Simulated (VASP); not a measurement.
# MoHSeS in VASP: relaxation of the atoms with PBE+D3(BJ)

Aim: the relaxation of the atoms of MoHSeS with PBE+D3(BJ).

Program: VASP 6.6.1. These are calculated values, not measurements. Logs are shortened: lines on timing, memory, paths and dates and some standing lists are left out, and cuts for length are marked.

**1. The cell of the first run**

The cell holds a slab with vacuum, 4 atoms: a = 3.174 Å, b = 3.174 Å, c = 18.859 Å, α = 90.00°, β = 90.00°, γ = 120.00°.

**2. Relaxation of the atoms, PBE+D3(BJ), collinear spin**

INCAR

```
SYSTEM = MoHSeS
PREC     = Accurate       ! precision mode
ENCUT    = 520            ! plane-wave cutoff, eV
EDIFF    = 1E-7           ! SCF threshold, eV
ISMEAR   = 0              ! smearing method
SIGMA    = 0.1            ! smearing width, eV
LREAL    = .False.        ! projectors in reciprocal space
LASPH    = .True.         ! aspherical terms in the spheres
NELM     = 150            ! most SCF steps
ALGO     = Normal         ! electronic algorithm
ISIF     = 2              ! what is computed and relaxed
LWAVE    = .False.        ! write WAVECAR
LCHARG   = .False.        ! write CHGCAR
ISPIN    = 2              ! spin polarisation
MAGMOM   = 0 0 0 1        ! initial moments
LORBIT   = 11             ! projections on sites
LMAXMIX  = 4              ! l up to which the mixer works
LDIPOL   = .True.       
IDIPOL   = 3            
DIPOL    = 0.5 0.5 0.340
GGA      = PE             ! functional
IVDW     = 12             ! dispersion correction
IBRION   = 2              ! ionic algorithm
NSW      = 36             ! ionic steps
EDIFFG   = -0.025         ! ionic threshold
```

KPOINTS

```
Automatic mesh
0
Gamma
  9 9 1
  0 0 0
```

POSCAR

```
MoHSeS
1.0
    3.1742275654      0.0000000000      0.0000000000
   -1.5871137827      2.7489617091      0.0000000000
    0.0000000000      0.0000000000     18.8593381646
Mo S Se H
1 1 1 1
Selective dynamics
Direct
    0.0000000000      0.0000000000      0.3074725839  F F F
    0.3333333333      0.6666666667      0.3902225041  F F F
    0.6666666667      0.3333333333      0.2120965203  F F F
    0.6666666667      0.8333333333      0.4502362811  F F T
```

Potentials or basis: VASP PAW PBE potentials, release 64 (Mo_sv, S, Se, H).

Command:

```console
$ cat potpaw_PBE.64/Mo_sv/POTCAR potpaw_PBE.64/S/POTCAR potpaw_PBE.64/Se/POTCAR potpaw_PBE.64/H/POTCAR > POTCAR
$ mpirun -np 1 vasp_std > vasp.out
```

OUTCAR:

```text
SYSTEM = MoHSeS
   PREC = Accurate
   ENCUT = 520
   EDIFF = 1E-7
   ISMEAR = 0
   LREAL = .False.
   LASPH = .True.
   NELM = 150
   ISIF = 2
   ISPIN = 2
   LORBIT = 11
   GGA = PE
   IVDW = 12
   IBRION = 2
   NSW = 36
   EDIFFG = -0.025
 IVDW          = 12

 ion  position               nearest neighbor table
   1  0.000  0.000  0.307-   2 2.41   2 2.41   2 2.41   3 2.57   3 2.57   3 2.57
   2  0.333  0.667  0.390-   4 1.46   1 2.41   1 2.41   1 2.41
   3  0.667  0.333  0.212-   1 2.57   1 2.57   1 2.57
   4  0.667  0.833  0.450-   2 1.46

  LATTYP: Found a hexagonal cell.
 ALAT       =     3.1742275654
 C/A-ratio  =     5.9413944892

  Lattice vectors:

 A1 = (   3.1742275654,   0.0000000000,   0.0000000000)
 A2 = (  -1.5871137827,   2.7489617091,   0.0000000000)
 A3 = (   0.0000000000,   0.0000000000,  18.8593381646)

Analysis of symmetry for initial positions (statically):
=====================================================================
 Subroutine PRICEL returns:
 Original cell was already a primitive cell.

 Routine SETGRP: Setting up the symmetry group for a
 hexagonal supercell.

 Subroutine GETGRP returns: Found  2 space group operations
 (whereof  2 operations were pure point group operations)
 out of a pool of 24 trial point group operations.

The static configuration has the point symmetry C_1h.

Analysis of symmetry for dynamics (positions and initial velocities):
=====================================================================
 Subroutine PRICEL returns:
 Original cell was already a primitive cell.

 Routine SETGRP: Setting up the symmetry group for a
 hexagonal supercell.

 Subroutine GETGRP returns: Found  2 space group operations
 (whereof  2 operations were pure point group operations)
 out of a pool of 24 trial point group operations.

The dynamic configuration has the point symmetry C_1h.

Analysis of constrained symmetry for selective dynamics:
=====================================================================
 Subroutine PRICEL returns:
 Original cell was already a primitive cell.

 Routine SETGRP: Setting up the symmetry group for a
 hexagonal supercell.

 Subroutine GETGRP returns: Found  2 space group operations
 (whereof  2 operations were pure point group operations)
 out of a pool of 24 trial point group operations.

The constrained configuration has the point symmetry C_1h.

Analysis of structural, dynamic, and magnetic symmetry:
=====================================================================
 Subroutine PRICEL returns:
 Original cell was already a primitive cell.

 Routine SETGRP: Setting up the symmetry group for a
 hexagonal supercell.

 Subroutine GETGRP returns: Found  2 space group operations
 (whereof  2 operations were pure point group operations)
 out of a pool of 24 trial point group operations.

The overall configuration has the point symmetry C_1h.

 Subroutine INISYM returns: Found  2 space group operations
 (whereof  2 operations are pure point group operations),
 and found     1 'primitive' translations

----------------------------------------------------------------------------------------

                                     Primitive cell

  volume of cell :     164.5634

  direct lattice vectors                    reciprocal lattice vectors
     3.174227565  0.000000000  0.000000000     0.315037274  0.181886855  0.000000000
    -1.587113783  2.748961709  0.000000000     0.000000000  0.363773710  0.000000000
     0.000000000  0.000000000 18.859338165     0.000000000  0.000000000  0.053024130

  length of vectors
     3.174227565  3.174227565 18.859338165     0.363773710  0.363773710  0.053024130

  position of ions in fractional coordinates (direct lattice)
     0.000000000  0.000000000  0.307472584
     0.333333333  0.666666667  0.390222504
     0.666666667  0.333333333  0.212096520
     0.666666667  0.833333333  0.450236281

  ion indices of the primitive-cell ions
   primitive index   ion index
                 1           1
                 2           2
                 3           3
                 4           4

----------------------------------------------------------------------------------------

 KPOINTS: Automatic mesh

Automatic generation of k-mesh.
 Grid dimensions read from file:
 generate k-points for:    9    9    1

 Generating k-lattice:

  Cartesian coordinates                     Fractional coordinates (reciprocal lattice)
     0.035004142  0.020209651  0.000000000     0.111111111  0.000000000  0.000000000
     0.000000000  0.040419301  0.000000000     0.000000000  0.111111111  0.000000000
     0.000000000  0.000000000  0.053024130     0.000000000  0.000000000  1.000000000

  Length of vectors
     0.040419301  0.040419301  0.053024130

  Shift w.r.t. Gamma in fractional coordinates (k-lattice)
     0.000000000  0.000000000  0.000000000

 Subroutine IBZKPT returns following result:
 ===========================================

 Found     25 irreducible k-points:

 Following reciprocal coordinates:
            Coordinates               Weight
  0.000000  0.000000  0.000000      1.000000
  0.111111  0.000000  0.000000      2.000000
  0.000000  0.111111  0.000000      4.000000
  0.222222  0.000000  0.000000      2.000000
  0.000000  0.222222  0.000000      4.000000
  0.333333  0.000000  0.000000      2.000000
[... 16 lines left out ...]
 -0.222222 -0.444444  0.000000      4.000000
  0.444444  0.333333  0.000000      4.000000
   k-points           NKPTS =     25   k-points in BZ     NKDIM =     25   number of bands    NBANDS=     18
   number of dos      NEDOS =    301   number of ions     NIONS =      4
   total plane-waves  NPLWV =  80640
   dimension x,y,z NGX =    24 NGY =   24 NGZ =  140
   dimension x,y,z NGXF=    48 NGYF=   48 NGZF=  280
   ions per type =               1   1   1   1
   NGX,Y,Z   is equivalent  to a cutoff of  12.57, 12.57, 12.34 a.u.
   NGXF,Y,Z  is equivalent  to a cutoff of  25.14, 25.14, 24.68 a.u.
 SYSTEM =  MoHSeS
   PREC   = accura    normal or accurate (medium, high low for compatibility)
   ISTART =      0    job   : 0-new  1-cont  2-samecut
   ICHARG =      2    charge: 1-file 2-atom 10-const
   ISPIN  =      2    spin polarized calculation?
   LNONCOLLINEAR =      F non collinear calculations
   LSORBIT =      F    spin-orbit coupling
   LASPH  =      T    aspherical Exc in radial PAW
   ENCUT  =  520.0 eV  38.22 Ry    6.18 a.u.   5.90  5.90 35.07*2*pi/ulx,y,z
   NELM   =    150;   NELMIN=  2; NELMDL= -5     # of ELM steps
   EDIFF  = 0.1E-06   stopping-criterion for ELM
   LREAL  =      F    real-space projection
   EDIFFG = -.3E-01   stopping-criterion for IOM
   NSW    =     36    number of steps for IOM
   IBRION =      2    ionic relax: 0-MD 1-quasi-New 2-CG
   NFREE  =      1    steps in history (QN), initial steepest desc. (CG)
   ISIF   =      2    stress and relaxation
   ISYM   =      2    0-nonsym 1-usesym 2-fastsym
   POTIM  = 0.5000    time-step for ionic-motion
   TEBEG  =    0.0;   TEEND  =   0.0 temperature during run
   PSTRESS=    0.0 pullay stress
   NELECT =      27.0000    total number of electrons
   NUPDOWN=      -1.0000    fix difference up-down
   EMIN   =  10.00;   EMAX   =-10.00  energy-range for DOS
   EFERMI =   0.00;   METHOD = LEGACY
   ISMEAR =     0;   SIGMA  =   0.10  broadening in eV -4-tet -1-fermi 0-gaus
   EFERMI_NEDOS =   21; number of points for ismear=-14 and -15
   IALGO  =     38    algorithm
   IMIX   =      4    mixing-type and parameters
     AMIX     =   0.40;   BMIX     =  1.00
     AMIX_MAG =   1.60;   BMIX_MAG =  1.00
  volume/ion in A,a.u.               =      41.14       277.63
  Fermi-wavevector in a.u.,A,eV,Ry     =   0.896228  1.693625 10.928527  0.803224
  Thomas-Fermi vector in A             =   2.018660
   LORBIT       =     11    0 simple, 1 ext, 2 COOP (PROOUT), +10 PAW based schemes
   GGA     = PE    functional components
   LHFCALC =     F    Hartree Fock is set to
   AEXX    =    0.0000 exact exchange contribution
   IVDW    =    12    specifies the selected vdW correction
   LEPSILON=     F    determine dielectric tensor
   LRPA    =     F    only Hartree local field effects (RPA)
 conjugate gradient relaxation of ions
 spin polarized calculation
 Gauss-broadening in eV      SIGMA  =   0.10
  energy-cutoff  :      520.00
  volume of cell :      164.56
 maximum number of plane-waves:      4470
   NGX = 11   NGY = 11   NGZ = 71

 dipolmoment           0.000000      0.000000      0.000006 electrons x Angstroem

--------------------------------------- Ionic step        1  -------------------------------------------

 number of electron      26.9999999 magnetization       0.0000374

 Free energy of the ion-electron system (eV)
  ---------------------------------------------------
  ext. energy  EPLUGINS =         0.00000000
  ---------------------------------------------------
  free energy    TOTEN  =       -22.23500671 eV

  energy without entropy =      -22.22120918  energy(sigma->0) =      -22.22810795

------------------------ aborting loop because EDIFF is reached ----------------------------------------

 Edisp (eV)   -1.11299

 E8    (eV) :    -0.4823
[... 75 lines left out ...]
--------------------------------------- Ionic step        3  -------------------------------------------

 number of electron      26.9999999 magnetization       0.0000018

 dipolmoment           0.000000      0.000000     -0.063638 electrons x Angstroem

 Free energy of the ion-electron system (eV)
  ---------------------------------------------------
  ext. energy  EPLUGINS =         0.00000000
  ---------------------------------------------------
  free energy    TOTEN  =       -22.25467775 eV

  energy without entropy =      -22.24350567  energy(sigma->0) =      -22.24909171

 E-fermi :   0.1797     XC(G=0):  -4.4927

 val. band max:        0.1341984647   @ k =  -0.4444   0.3333   0.0000
 cond. band min:       0.2204643323   @ k =   0.0000   0.3333   0.0000
 fundamental gap:      0.0862658675
 Fermi energy:         0.1797180821

 spin component 1

 k-point     1 :       0.0000    0.0000    0.0000
  band No.  band energies     occupation
      1     -61.3283      1.00000
      2     -35.5366      1.00000
      3     -35.2757      1.00000
      4     -35.2523      1.00000
      5     -15.8874      1.00000
      6     -14.4099      1.00000
[... 481 lines left out ...]
      5     -14.2730      1.00000
      6     -12.5672      1.00000
[... 10 lines left out ...]
     17       3.1841      0.00000
     18       4.2376      0.00000

 [... further k-points ...]

 spin component 2

 k-point     1 :       0.0000    0.0000    0.0000
  band No.  band energies     occupation
      1     -61.3283      1.00000
      2     -35.5366      1.00000
      3     -35.2757      1.00000
      4     -35.2523      1.00000
      5     -15.8874      1.00000
      6     -14.4099      1.00000
[... 481 lines left out ...]
      5     -14.2730      1.00000
      6     -12.5672      1.00000
[... 10 lines left out ...]
     17       3.1841      0.00000
     18       4.2376      0.00000

 [... further k-points ...]

------------------------ aborting loop because EDIFF is reached ----------------------------------------

 vacuum level on the upper side and lower side of the slab       (xc-potential included)        -0.768         0.535

 Edisp (eV)   -1.11539

 E8    (eV) :    -0.4831

  FORCE on cell =-STRESS in cart. coord.  units (eV):
  Direction    XX          YY          ZZ          XY          YZ          ZX
  --------------------------------------------------------------------------------------
  -------------------------------------------------------------------------------------
  Total       1.31800     2.12349     1.01184    -0.69757    -0.61232    -1.06057
  in kB      12.83199    20.67415     9.85124    -6.79151    -5.96149   -10.32561
  external pressure =       14.45 kB  Pullay stress =        0.00 kB
[... 19 lines left out ...]
  FREE ENERGIE OF THE ION-ELECTRON SYSTEM (eV)
  ---------------------------------------------------
  free  energy   TOTEN  =       -23.3700654675 eV

  energy  without entropy=      -23.3588933855  energy(sigma->0) =      -23.36447943

 reached required accuracy - stopping structural energy minimisation

 vacuum level on the upper side and lower side of the slab         3.391         4.726

 total charge

# of ion       s       p       d       tot
------------------------------------------
    1        2.264   6.178   4.010  12.452
    2        1.329   2.438   0.000   3.767
    3        1.486   2.296   0.062   3.844
    4        0.526   0.033   0.000   0.559
--------------------------------------------------
tot          5.605  10.945   4.071  20.621

 magnetization (x)

# of ion       s       p       d       tot
------------------------------------------
    1        0.000   0.000   0.000   0.000
    2        0.000  -0.000   0.000   0.000
    3       -0.000  -0.000   0.000  -0.000
    4        0.000  -0.000   0.000   0.000
--------------------------------------------------
tot          0.000  -0.000   0.000   0.000
```

Wall time 4.2 min (1 thread of Intel Xeon 6975P-C (Granite Rapids), shared host); peak memory 0.43 GiB.

Results:

| Property | Result |
| --- | --- |
| Free energy | -23.3701 eV |
| Energy gained by relaxing | 5.5 meV/atom |
| Ionic steps | 3 |
| Net moment | 0.00 μB per cell |
| Valence electrons inside the program's atomic spheres | Mo 12.45; S 3.77; Se 3.84; H 0.56 |
| Dispersion energy per atom | -0.279 eV |

The path:
```tsv
step	energy change (eV)	largest force on free atoms (eV/Å)	pressure (GPa)
1	0.0000	0.5538	0.95
2	-0.0125	0.3790	1.12
3	-0.0221	0.0047	1.45
```

Final structure:
```cif
data_structure
_symmetry_space_group_name_H-M 'P 1'
_symmetry_Int_Tables_number 1
_cell_length_a 3.1742
_cell_length_b 3.1742
_cell_length_c 18.8593
_cell_angle_alpha 90.000
_cell_angle_beta 90.000
_cell_angle_gamma 120.000
_cell_volume 164.56
loop_
_atom_site_label
_atom_site_type_symbol
_atom_site_fract_x
_atom_site_fract_y
_atom_site_fract_z
_atom_site_occupancy
Mo1 Mo 0.00000 0.00000 0.30747 1
S1 S 0.33333 0.66667 0.39022 1
Se1 Se 0.66667 0.33333 0.21210 1
H1 H 0.66667 0.83333 0.44627 1
```
